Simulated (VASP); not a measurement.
## Al3Ru2: single point with PBE

The system is Al3Ru2.

```xyz
10
Lattice="6.4537 0.0000 0.0000 -3.2269 5.5891 0.0000 0.0000 0.0000 4.4564" Properties=species:S:1:pos:R:3 pbc="T T T"
Al    2.3737    0.4809    1.1141
Al    0.7704    2.2962    3.3423
Al    4.8504    1.8152    1.1141
Al    0.8531    5.1082    3.3423
Al    2.4565    3.2929    1.1141
Al   -1.6235    3.7738    3.3423
Ru    0.0000    0.0000    0.0000
Ru    0.0000    0.0000    2.2282
Ru    0.0000    3.7261    1.1141
Ru    3.2269    1.8630    3.3423
```

The cell was built from a structure type or drawn by symmetry, and may not be a known phase.

* Program: VASP 6.6.1
* Task: single point
* Functional: PBE
* Potentials or basis: VASP PAW PBE potentials, release 64 (Al, Ru_pv)
* Cutoff: 520 eV
* k mesh: 3 × 3 × 4
* Occupations: gaussian, width 0.1 eV
* Spin: collinear spin, ferromagnetic start
* Starting moments: [0.0, 0.0, 0.0, 0.0, 0.0, 0.0, 1.0, 1.0, 1.0, 1.0] μB
* Dipole correction: no
* Further INCAR settings: ALGO = Normal; EDIFF = 1e-06; NBANDS = 52

- Pressure: 0.4 GPa
- Largest force: 0.076 eV/Å
- Band gap on the k mesh: zero (filled and empty bands overlap)
- Net moment: 0.00 μB per cell
- Valence electrons inside the program's atomic spheres: Al 0.76; Ru 12.95, 12.80 (each value once)

Forces in eV/Å, atoms in the order of the input:
```
Al  -0.052 -0.056  0.000
Al   0.022 -0.073  0.000
Al   0.074 -0.017  0.000
Al   0.052  0.056  0.000
Al  -0.022  0.073  0.000
Al  -0.074  0.017  0.000
Ru   0.000  0.000  0.000
Ru   0.000  0.000  0.000
Ru   0.000  0.000  0.000
Ru   0.000  0.000  0.000
```

Stress tensor (GPa, compression positive):
```
0.07 0.00 0.00
0.00 0.07 0.00
0.00 0.00 0.95
```

Levels at points of the mesh, in eV from the Fermi level:
Spin up:
| k point | band 34 | band 35 | band 36 | band 37 | band 38 | band 39 | band 40 | band 41 |
| --- | --- | --- | --- | --- | --- | --- | --- | --- |
| (0.00, 0.00, 0.00) | -0.64 | -0.64 | -0.43 | -0.43 | 1.18 | 1.43 | 1.63 | 1.63 |
| (0.00, 0.00, 0.50) | -1.30 | -1.30 | -1.30 | -0.89 | -0.89 | -0.46 | -0.46 | -0.46 |
Spin down:
```csv
k point,band 33,band 34,band 35,band 36,band 37,band 38,band 39,band 40,band 41,band 42
"(0.00, 0.00, 0.00)",-0.79,-0.64,-0.64,-0.43,-0.43,1.18,1.43,1.63,1.63,2.60
"(0.00, 0.00, 0.50)",-1.30,-1.30,-1.30,-1.30,-0.89,-0.89,-0.46,-0.46,-0.46,-0.46
```

It took 75 s on 1 thread of Intel(R) Xeon(R) 6975P-C (Granite Rapids) (shared host), peak memory 0.39 GiB.

Caveat: the k points lie up to 0.37 Å⁻¹ apart, too coarse for converged energies and pressures of a metal.
